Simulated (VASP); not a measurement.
**AlN: single point with PBE+D3(BJ)**

Slab: AlN, a slab with vacuum.

```xyz
4
Lattice="3.1211 0.0000 0.0000 -1.5605 2.7029 0.0000 0.0000 0.0000 17.5000" Properties=species:S:1:pos:R:3 pbc="T T T"
Al    0.0000    1.8020    4.5000
Al    0.5202    1.5016    8.2700
N     1.5605    0.9010    4.5000
N    -1.0404    2.4026    8.2700
```

```json
{
 "Program": "VASP 6.6.1",
 "Task": "single point",
 "Functional": "PBE",
 "Dispersion": "D3(BJ)",
 "Potentials or basis": "VASP PAW PBE potentials, release 64 (Al, N)",
 "Cutoff": "520 eV",
 "k mesh": "9 × 9 × 1",
 "Occupations": "gaussian, width 0.05 eV",
 "Spin": "no spin polarisation"
}
```

```json
{
 "Largest force": "0.114 eV/Å",
 "Band gap on the k mesh": "2.48 eV, indirect (least direct gap 3.23 eV)",
 "Dispersion energy per atom": "-0.129 eV"
}
```

Forces on the atoms (eV/Å):
```
Al  -0.033  0.019  0.108
Al   0.033 -0.019 -0.108
N   -0.013  0.008 -0.029
N    0.013 -0.008  0.029
```

Levels at points of the mesh, in eV from the valence-band top:
```
           k point  band 5  band 6  band 7  band 8  band 9  band 10  band 11  band 12
(0.00, 0.00, 0.00)   -0.76   -0.76   -0.76   -0.74    2.48     3.85     4.99     5.93
```

Wall time 44 s on 1 thread of Intel(R) Xeon(R) 6975P-C (Granite Rapids), with other jobs on the host, peak memory 0.28 GiB.
